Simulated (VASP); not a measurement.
# Ge3C3N8 (P-6) in VASP: notebook

Runs on Ge3C3N8. Level: PBE. Tasks: single point.

Everything below comes from runs of VASP 6.6.1. Logs are shortened: lines on timing, memory, paths and dates and some standing lists are left out, and cuts for length are marked.

## 1. The cell of the first run

It takes space group P-6 (No. 174, hexagonal). The conventional cell has a = 7.259 Å, b = 7.259 Å, c = 2.790 Å, α = 90.00°, β = 90.00°, γ = 120.00°. Within 2.4 Å of Ge (site symmetry m) lie 4 N at 1.80 to 1.91 Å. C (site symmetry m) has 4 N at 1.41 to 1.64 Å within 1.9 Å. N (site symmetry -6) has 3 Ge at 1.82 Å within 2.4 Å. Within 2.0 Å of N (site symmetry -6) lie 3 C at 1.48 Å. Within 2.2 Å of N (site symmetry m) lie 2 C at 1.64 Å and 1 Ge at 1.91 Å. Within 1.9 Å of N (site symmetry m) lie 1 C at 1.41 Å and 2 Ge at 1.80 Å.

## 2. Single point, PBE

INCAR reads:

```
PREC = Accurate
ENCUT = 520
EDIFF = 1E-6
ISMEAR = -1
SIGMA = 0.02
LREAL = F
LASPH = T
NELM = 100
ALGO = Normal
ISIF = 2
LWAVE = F
LCHARG = T
GGA = PE
LELF = T
LVHAR = T
NBANDS = 60
```

KPOINTS reads:

```
Automatic mesh
0
Gamma
  6 6 8
```

POSCAR reads:

```
Ge3C3N8
1.0
    7.2586596513     -0.0000000029      0.0000000000
   -3.6293298232      6.2861836569      0.0000000000
    0.0000000000      0.0000000000      2.7902714252
Ge C N
3 3 8
Direct
    0.2319306238      0.8504368345      0.5000000000
    0.1495631655      0.3814937894      0.5000000000
    0.6185062106      0.7680693762      0.5000000000
    0.4349211701      0.2502611272      0.0000000000
    0.8153399571      0.5650788299      0.0000000000
    0.7497388728      0.1846600429      0.0000000000
    0.3333333333      0.6666666667      0.5000000000
    0.6666666667      0.3333333333      0.0000000000
    0.9503221659      0.6105228626      0.5000000000
    0.2910238415      1.0287456511      0.0000000000
    0.7377218096      0.7089761585      0.0000000000
    0.3894771374      0.3397993033      0.5000000000
   -0.0287456511      0.2622781904      0.0000000000
    0.6602006967      0.0496778341      0.5000000000
```

Potentials or basis: VASP PAW PBE potentials, release 64 (Ge_d, C, N).

Launch:

```console
cat potpaw_PBE.64/Ge_d/POTCAR potpaw_PBE.64/C/POTCAR potpaw_PBE.64/N/POTCAR > POTCAR
mpirun -np 1 vasp_std > vasp.out
```

OUTCAR:

```text
PREC = Accurate
   ENCUT = 520
   EDIFF = 1E-6
   ISMEAR = -1
   LREAL = F
   LASPH = T
   NELM = 100
   ISIF = 2
   GGA = PE

 ion  position               nearest neighbor table
   1  0.232  0.850  0.500-  10 1.80  10 1.80   7 1.82   9 1.91
   2  0.150  0.381  0.500-  13 1.80  13 1.80   7 1.82  12 1.91
   3  0.619  0.768  0.500-  11 1.80  11 1.80   7 1.82  14 1.91
   4  0.435  0.250  0.000-  10 1.41   8 1.48  12 1.64  12 1.64
   5  0.815  0.565  0.000-  11 1.41   8 1.48   9 1.64   9 1.64
   6  0.750  0.185  0.000-  13 1.41   8 1.48  14 1.64  14 1.64
   7  0.333  0.667  0.500-   3 1.82   2 1.82   1 1.82
   8  0.667  0.333  0.000-   6 1.48   5 1.48   4 1.48
   9  0.950  0.611  0.500-   5 1.64   5 1.64   1 1.91
  10  0.291  0.029  0.000-   4 1.41   1 1.80   1 1.80
  11  0.738  0.709  0.000-   5 1.41   3 1.80   3 1.80
  12  0.389  0.340  0.500-   4 1.64   4 1.64   2 1.91
  13  0.971  0.262  0.000-   6 1.41   2 1.80   2 1.80
  14  0.660  0.050  0.500-   6 1.64   6 1.64   3 1.91

  LATTYP: Found a hexagonal cell.
 ALAT       =     7.2586596513
 C/A-ratio  =     0.3844058765

  Lattice vectors:

 A1 = (   7.2586596513,  -0.0000000029,   0.0000000000)
 A2 = (  -3.6293298232,   6.2861836569,   0.0000000000)
 A3 = (   0.0000000000,   0.0000000000,   2.7902714252)

Analysis of symmetry for initial positions (statically):
=====================================================================
 Subroutine PRICEL returns:
 Original cell was already a primitive cell.

 Routine SETGRP: Setting up the symmetry group for a
 hexagonal supercell.

 Subroutine GETGRP returns: Found  6 space group operations
 (whereof  6 operations were pure point group operations)
 out of a pool of 24 trial point group operations.

The static configuration has the point symmetry C_3h.

Analysis of symmetry for dynamics (positions and initial velocities):
=====================================================================
 Subroutine PRICEL returns:
 Original cell was already a primitive cell.

 Routine SETGRP: Setting up the symmetry group for a
 hexagonal supercell.

 Subroutine GETGRP returns: Found  6 space group operations
 (whereof  6 operations were pure point group operations)
 out of a pool of 24 trial point group operations.

The dynamic configuration has the point symmetry C_3h.

 Subroutine INISYM returns: Found  6 space group operations
 (whereof  6 operations are pure point group operations),
 and found     1 'primitive' translations

----------------------------------------------------------------------------------------

                                     Primitive cell

  volume of cell :     127.3180

  direct lattice vectors                    reciprocal lattice vectors
     7.258659651 -0.000000003  0.000000000     0.137766481  0.079539515  0.000000000
    -3.629329823  6.286183657  0.000000000     0.000000000  0.159079030  0.000000000
     0.000000000  0.000000000  2.790271425     0.000000000  0.000000000  0.358388073

  length of vectors
     7.258659651  7.258659651  2.790271425     0.159079030  0.159079030  0.358388073

  position of ions in fractional coordinates (direct lattice)
     0.231930624  0.850436835  0.500000000
     0.149563165  0.381493789  0.500000000
     0.618506211  0.768069376  0.500000000
     0.434921170  0.250261127  0.000000000
     0.815339957  0.565078830  0.000000000
     0.749738873  0.184660043  0.000000000
     0.333333333  0.666666667  0.500000000
     0.666666667  0.333333333  0.000000000
     0.950322166  0.610522863  0.500000000
     0.291023841  0.028745651  0.000000000
     0.737721810  0.708976159  0.000000000
     0.389477137  0.339799303  0.500000000
     0.971254349  0.262278190  0.000000000
     0.660200697  0.049677834  0.500000000

  ion indices of the primitive-cell ions
   primitive index   ion index
                 1           1
                 2           2
                 3           3
                 4           4
                 5           5
                 6           6
                 7           7
                 8           8
                 9           9
                10          10
                11          11
                12          12
                13          13
                14          14

----------------------------------------------------------------------------------------

 KPOINTS: Automatic mesh

Automatic generation of k-mesh.
 Grid dimensions read from file:
 generate k-points for:    6    6    8

 Generating k-lattice:

  Cartesian coordinates                     Fractional coordinates (reciprocal lattice)
     0.022961080  0.013256586  0.000000000     0.166666667 -0.000000000  0.000000000
     0.000000000  0.026513172  0.000000000     0.000000000  0.166666667  0.000000000
     0.000000000  0.000000000  0.044798509     0.000000000  0.000000000  0.125000000

  Length of vectors
     0.026513172  0.026513172  0.044798509

  Shift w.r.t. Gamma in fractional coordinates (k-lattice)
     0.000000000  0.000000000  0.000000000

 Subroutine IBZKPT returns following result:
 ===========================================

 Found     40 irreducible k-points:

 Following reciprocal coordinates:
            Coordinates               Weight
  0.000000  0.000000  0.000000      1.000000
  0.166667  0.000000  0.000000      6.000000
  0.333333  0.000000  0.000000      6.000000
  0.500000 -0.000000  0.000000      3.000000
  0.166667  0.166667  0.000000      6.000000
  0.333333  0.166667  0.000000      6.000000
[... 16 lines left out ...]
 -0.333333  0.500000 -0.250000     12.000000
  0.333333  0.333333  0.250000      4.000000
 [... further k-points ...]
   k-points           NKPTS =     40   k-points in BZ     NKDIM =     40   number of bands    NBANDS=     60
   number of dos      NEDOS =    301   number of ions     NIONS =     14
   total plane-waves  NPLWV =  69984
   dimension x,y,z NGX =    54 NGY =   54 NGZ =   24
   dimension x,y,z NGXF=   108 NGYF=  108 NGZF=   48
   ions per type =               3   3   8
   NGX,Y,Z   is equivalent  to a cutoff of  12.37, 12.37, 14.30 a.u.
   NGXF,Y,Z  is equivalent  to a cutoff of  24.74, 24.74, 28.60 a.u.
 SYSTEM =  unknown system
   PREC   = accura    normal or accurate (medium, high low for compatibility)
   ISTART =      0    job   : 0-new  1-cont  2-samecut
   ICHARG =      2    charge: 1-file 2-atom 10-const
   ISPIN  =      1    spin polarized calculation?
   LNONCOLLINEAR =      F non collinear calculations
   LSORBIT =      F    spin-orbit coupling
   LASPH  =      T    aspherical Exc in radial PAW
   ENCUT  =  520.0 eV  38.22 Ry    6.18 a.u.  13.50 13.50  5.19*2*pi/ulx,y,z
   NELM   =    100;   NELMIN=  2; NELMDL= -5     # of ELM steps
   EDIFF  = 0.1E-05   stopping-criterion for ELM
   LREAL  =      F    real-space projection
   EDIFFG = 0.1E-04   stopping-criterion for IOM
   NSW    =      0    number of steps for IOM
   IBRION =     -1    ionic relax: 0-MD 1-quasi-New 2-CG
   NFREE  =      0    steps in history (QN), initial steepest desc. (CG)
   ISIF   =      2    stress and relaxation
   ISYM   =      2    0-nonsym 1-usesym 2-fastsym
   POTIM  = 0.5000    time-step for ionic-motion
   TEBEG  =    0.0;   TEEND  =   0.0 temperature during run
   PSTRESS=    0.0 pullay stress
   NELECT =      94.0000    total number of electrons
   NUPDOWN=      -1.0000    fix difference up-down
   EMIN   =  10.00;   EMAX   =-10.00  energy-range for DOS
   EFERMI =   0.00;   METHOD = LEGACY
   ISMEAR =    -1;   SIGMA  =   0.02  broadening in eV -4-tet -1-fermi 0-gaus
   EFERMI_NEDOS =   21; number of points for ismear=-14 and -15
   IALGO  =     38    algorithm
   IMIX   =      4    mixing-type and parameters
     AMIX     =   0.40;   BMIX     =  1.00
     AMIX_MAG =   1.60;   BMIX_MAG =  1.00
  volume/ion in A,a.u.               =       9.09        61.37
  Fermi-wavevector in a.u.,A,eV,Ry     =   1.479633  2.796102 29.787440  2.189315
  Thomas-Fermi vector in A             =   2.593767
   LORBIT       =      0    0 simple, 1 ext, 2 COOP (PROOUT), +10 PAW based schemes
   GGA     = PE    functional components
   LHFCALC =     F    Hartree Fock is set to
   AEXX    =    0.0000 exact exchange contribution
   IVDW    =     0    specifies the selected vdW correction
   LEPSILON=     F    determine dielectric tensor
   LRPA    =     F    only Hartree local field effects (RPA)
 non-spin polarized calculation
  energy-cutoff  :      520.00
  volume of cell :      127.32
 maximum number of plane-waves:      3468
 NGX is ok and might be reduce to    54
   NGX = 27   NGY = 27   NGZ = 11

 number of electron      94.0000023 magnetization

 Free energy of the ion-electron system (eV)
  ---------------------------------------------------
  ext. energy  EPLUGINS =         0.00000000
  ---------------------------------------------------
  free energy    TOTEN  =       -99.96452430 eV

  energy without entropy =      -99.96452430  energy(sigma->0) =      -99.96452430

 E-fermi :   7.1313     XC(G=0): -11.7245

 val. band max:        6.6413403594   @ k =   0.3333   0.3333   0.0000
 cond. band min:       8.3350002961   @ k =   0.0000   0.0000   0.0000
 fundamental gap:      1.6936599367
 Fermi energy:         7.1312728633

 k-point     1 :       0.0000    0.0000    0.0000
  band No.  band energies     occupation
      1     -18.3653      2.00000
      2     -18.3436      2.00000
      3     -18.3436      2.00000
      4     -18.1641      2.00000
      5     -18.1188      2.00000
      6     -18.1170      2.00000
[... 51 lines left out ...]
     58      13.6331      0.00000
     59      13.6331      0.00000

 k-point     2 :       0.1667    0.0000    0.0000
  band No.  band energies     occupation
      1     -18.3658      2.00000
      2     -18.3436      2.00000
      3     -18.3429      2.00000
      4     -18.1644      2.00000
      5     -18.1190      2.00000
      6     -18.1170      2.00000
[... 51 lines left out ...]
     58      13.5366      0.00000
     59      13.5998      0.00000

 k-point     3 :       0.3333    0.0000    0.0000
  band No.  band energies     occupation
      1     -18.3665      2.00000
      2     -18.3436      2.00000
      3     -18.3415      2.00000
      4     -18.1652      2.00000
      5     -18.1191      2.00000
      6     -18.1170      2.00000
[... 1238 lines left out ...]
      5     -18.1550      2.00000
      6     -18.1548      2.00000
[... 51 lines left out ...]
     58      13.8334      0.00000
     59      14.4359      0.00000

 k-point    24 :       0.3333    0.3333    0.2500
  band No.  band energies     occupation
      1     -18.2881      2.00000
      2     -18.2716      2.00000
      3     -18.2674      2.00000
      4     -18.1770      2.00000
      5     -18.1550      2.00000
      6     -18.1548      2.00000
[... 51 lines left out ...]
     58      13.8961      0.00000
     59      14.4839      0.00000

 [... further k-points ...]

 [bands above 59 left out]

------------------------ aborting loop because EDIFF is reached ----------------------------------------

  FORCE on cell =-STRESS in cart. coord.  units (eV):
  Direction    XX          YY          ZZ          XY          YZ          ZX
  --------------------------------------------------------------------------------------
  -------------------------------------------------------------------------------------
  Total       -0.2385214     -0.2385214     -0.3805597      0.0000006      0.0000000      0.0000000
  in kB       -3.0015668     -3.0015668     -4.7889845      0.0000077      0.0000000      0.0000000
  external PRESSURE =      -3.5973727 kB  Pullay stress =       0.0000000 kB

 VOLUME and BASIS-vectors are now :
 -----------------------------------------------------------------------------
  energy-cutoff  :      520.00
  volume of cell :      127.32
      direct lattice vectors                 reciprocal lattice vectors
     7.258659651 -0.000000003  0.000000000     0.137766481  0.079539515  0.000000000
    -3.629329823  6.286183657  0.000000000     0.000000000  0.159079030  0.000000000
     0.000000000  0.000000000  2.790271425     0.000000000  0.000000000  0.358388073

 POSITION                                       TOTAL-FORCE (eV/Angst)
 -----------------------------------------------------------------------------------
     -1.40301      5.34600      1.39514         0.004906      0.030353     -0.000000
     -0.29894      2.39814      1.39514        -0.028740     -0.010928     -0.000000
      1.70195      4.82823      1.39514         0.023834     -0.019426     -0.000000
      2.24866      1.57319      0.00000        -0.022354      0.035316      0.000000
      3.86742      3.55219      0.00000         0.041762      0.001702     -0.000000
      4.77191      1.16081      0.00000        -0.019407     -0.037017     -0.000000
      0.00000      4.19079      1.39514         0.000000      0.000000     -0.000000
      3.62933      2.09539      0.00000         0.000000      0.000000     -0.000000
      4.68228      3.83786      1.39514         0.005017      0.021377     -0.000000
      2.00812      0.18070      0.00000         0.013017     -0.118060     -0.000000
      2.78176      4.45675      0.00000        -0.108752      0.047757      0.000000
      1.59384      2.13604      1.39514        -0.021021     -0.006343      0.000000
      6.09811      1.64873      0.00000         0.095734      0.070303     -0.000000
      4.61187      0.31228      1.39514         0.016004     -0.015033     -0.000000
 -----------------------------------------------------------------------------------
    total drift:                               -0.000001     -0.000005     -0.000001

  FREE ENERGIE OF THE ION-ELECTRON SYSTEM (eV)
  ---------------------------------------------------
  free  energy   TOTEN  =       -99.9645242959 eV

  energy  without entropy=      -99.9645242959  energy(sigma->0) =      -99.96452430
```

Wall time 4.1 min (1 thread of Intel Xeon 6975P-C (Granite Rapids), shared host); peak memory 0.38 GiB.

What came out:

- Free energy: -99.9645 eV
- Pressure: -0.4 GPa
- Largest force: 0.119 eV/Å
- Band gap on the k mesh: 1.69 eV (least direct gap 1.73 eV)

Forces on the atoms (eV/Å):
```
Ge   0.005  0.030  0.000
Ge  -0.029 -0.011  0.000
Ge   0.024 -0.019  0.000
C   -0.022  0.035  0.000
C    0.042  0.002  0.000
C   -0.019 -0.037  0.000
N    0.000  0.000  0.000
N    0.000  0.000  0.000
N    0.005  0.021  0.000
N    0.013 -0.118  0.000
N   -0.109  0.048  0.000
N   -0.021 -0.006  0.000
N    0.096  0.070  0.000
N    0.016 -0.015  0.000
```

A k mesh can miss the band edges.

## 3. Single point, PBE

This run uses another cell than the first one, of 8.91 Å³/atom.

INCAR reads:

```
SYSTEM = Ge3C3N8
PREC = Accurate ; ENCUT = 520
EDIFF = 1E-6 ; ISMEAR = -1
SIGMA = 0.02 ; LREAL = .FALSE.
LASPH = .TRUE. ; NELM = 80
ALGO = Normal ; ISIF = 2
LWAVE = .FALSE. ; LCHARG = .FALSE.
GGA = PE ; NBANDS = 60
```

KPOINTS reads:

```
regular mesh
0
G
  6 6 10
  0 0 0
```

POSCAR reads:

```
Ge3C3N8
1.0
    7.2127117962     -0.0000000028      0.0000000000
   -3.6063558956      6.2463916471      0.0000000000
    0.0000000000      0.0000000000      2.7673019336
Ge C N
3 3 8
Direct
    0.2293700551      0.8473849500      0.5000000000
    0.1526150500      0.3819851052      0.5000000000
    0.6180148948      0.7706299449      0.5000000000
    0.4340339896      0.2479239987      0.0000000000
    0.8138900091      0.5659660104      0.0000000000
    0.7520760013      0.1861099909      0.0000000000
    0.3333333333      0.6666666667      0.5000000000
    0.6666666667      0.3333333333      0.0000000000
    0.9488184427      0.6135534437      0.5000000000
    0.2932236180      1.0247064503      0.0000000000
    0.7314828323      0.7067763820      0.0000000000
    0.3864465563      0.3352649990      0.5000000000
   -0.0247064503      0.2685171677      0.0000000000
    0.6647350010      0.0511815573      0.5000000000
```

Potentials or basis: VASP PAW PBE potentials, release 64 (Ge_d, C, N).

Launch:

```console
cat potpaw_PBE.64/Ge_d/POTCAR potpaw_PBE.64/C/POTCAR potpaw_PBE.64/N/POTCAR > POTCAR
mpirun -np 1 vasp_std > vasp.out
```

Wall time 4.6 min (1 thread of Intel Xeon 6975P-C (Granite Rapids), shared host); peak memory 0.41 GiB.

The run converged. Its results:

- Free energy: -99.9015 eV
- Pressure: 6.0 GPa
- Largest force: 0.313 eV/Å
- Band gap on the k mesh: 1.83 eV (least direct gap 1.88 eV)

Forces in eV/Å, atoms in the order of the input:
```
Ge  -0.010  0.008  0.000
Ge  -0.002 -0.013  0.000
Ge   0.012  0.005  0.000
C   -0.096  0.087  0.000
C    0.124  0.040  0.000
C   -0.027 -0.127  0.000
N    0.000  0.000  0.000
N    0.000  0.000  0.000
N   -0.137 -0.197  0.000
N   -0.121  0.289  0.000
N    0.311 -0.039  0.000
N    0.239 -0.020  0.000
N   -0.189 -0.249  0.000
N   -0.103  0.217  0.000
```

Stress tensor (GPa, compression positive):
```
6.10 0.00 0.00
0.00 6.10 0.00
0.00 0.00 5.79
```

Levels at points of the mesh, in eV from the valence-band top:
```
           k point  band 44  band 45  band 46  band 47  band 48  band 49  band 50  band 51
(0.00, 0.00, 0.00)    -0.79    -0.41    -0.31    -0.04     1.83     2.10     2.10     3.98
(0.50, 0.00, 0.00)    -1.34    -0.32    -0.30    -0.01     2.12     2.19     2.31     4.70
(0.00, 0.00, 0.50)    -1.63    -1.57    -1.57    -1.25     3.22     3.22     4.85     4.85
(0.50, 0.00, 0.50)    -1.81    -1.46    -1.38    -0.74     3.02     3.79     4.33     4.53
```

Caveat: the cell stands under pressure. A k mesh can miss the band edges.
